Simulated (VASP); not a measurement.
Write the native input for VASP 6.6.1 that does the following.

```yaml
Task: single point
Functional: PBE
Potentials_or_basis: VASP PAW PBE potentials, release 64 (Ru_pv)
Cutoff: 500 eV
k_mesh: 10 × 10 × 10
Occupations: gaussian, width 0.05 eV
Spin: no spin polarisation
Dipole_correction: no
Further_INCAR_settings: ALGO = Normal; EDIFF = 1e-06; NBANDS = 13
```

The structure of Ru lies in POSCAR:

```
Ru
1.0
   -1.5535844915      1.5535844915      1.5535844915
    1.5535844915     -1.5535844915      1.5535844915
    1.5535844915      1.5535844915     -1.5535844915
Ru
1
Direct
    0.0000000000      0.0000000000      0.0000000000
```

This isn't the form of Ru at room conditions, which is hcp.

The input as run:

INCAR

```
PREC = Accurate ; ENCUT = 500
EDIFF = 1E-6 ; ISMEAR = 0
SIGMA = 0.05 ; LREAL = F
LASPH = T ; NELM = 120
ALGO = Normal ; ISIF = 2
LWAVE = F ; LCHARG = F
GGA = PE ; NBANDS = 13
GGA_COMPAT = F
```

KPOINTS

```
Automatic mesh
0
Gamma
  10 10 10
```

Potentials or basis: VASP PAW PBE potentials, release 64 (Ru_pv).

Command:

```bash
$ cat potpaw_PBE.64/Ru_pv/POTCAR > POTCAR
$ mpirun -np 1 vasp_std > vasp.out
```

It gave:

The pressure is -13.0 GPa and the band gap on the k mesh is zero (bands 7 and 8 overlap by 2.91 eV).

Caveat: the cell stands under tension.

It took 4.5 s on 1 thread of Intel Xeon 8481C, with other jobs on the host, peak memory 0.12 GiB.
